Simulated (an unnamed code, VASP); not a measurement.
**One calculation of KTaO3, two programs**

```
Ta K O
1.0
     3.98830    0.00000    0.00000
     0.00000    3.98830    0.00000
     0.00000    0.00000    3.98830
Ta K O
1 1 3
Direct
  0.00000 0.00000 0.00000
  0.50000 0.50000 0.50000
  0.00000 0.00000 0.50000
  0.00000 0.50000 0.00000
  0.50000 0.00000 0.00000
```

Alike in both runs: task relaxation of cell and atoms; functional BLYP; dispersion D4; k mesh 7 × 7 × 7; occupations fermi-dirac, width 0.05 eV; no spin polarisation.

```csv
,VASP,unnamed code
version,VASP 6.6.1,unnamed code
potentials or method,"VASP PAW PBE potentials, release 64 (Ta_sv_GW, K_sv, O)",unnamed-code PAW
plane-wave cutoff (eV),700,420
valence electrons in the cell,40,40
```

```tsv
	VASP	unnamed code	unnamed code less VASP
relaxed volume (Å³/atom)	13.13	13.09	-0.047
relaxed length of the cell vector where the two differ most in proportion (Å)	4.034	4.030	-0.0048
```

VASP's potentials were made for PBE, not for BLYP.

Neither program's run includes spin-orbit coupling. Noted on the unnamed code's run: odd divisions of the mesh miss points on the zone boundary, where band edges often lie, so the gap on the mesh can be too wide; the plane-wave basis is chosen anew once the cell has moved, so the energies of steps on either side of that aren't comparable.

Run times:

- unnamed code: 30 s of wall time on 2 threads of an Intel Xeon at 2.5 GHz (Skylake/Cascade Lake), started by `dft run input.yaml --threads 2 --pin off --max-ram 5632MiB --backend cpu --events-out ev --progress --plain --runs-dir out`.

Each run was timed once on a shared host, so it is rough. The unnamed code's time covers its whole relaxation, of 7 steps. The unnamed code was a development build. These times show the scale of the cost.
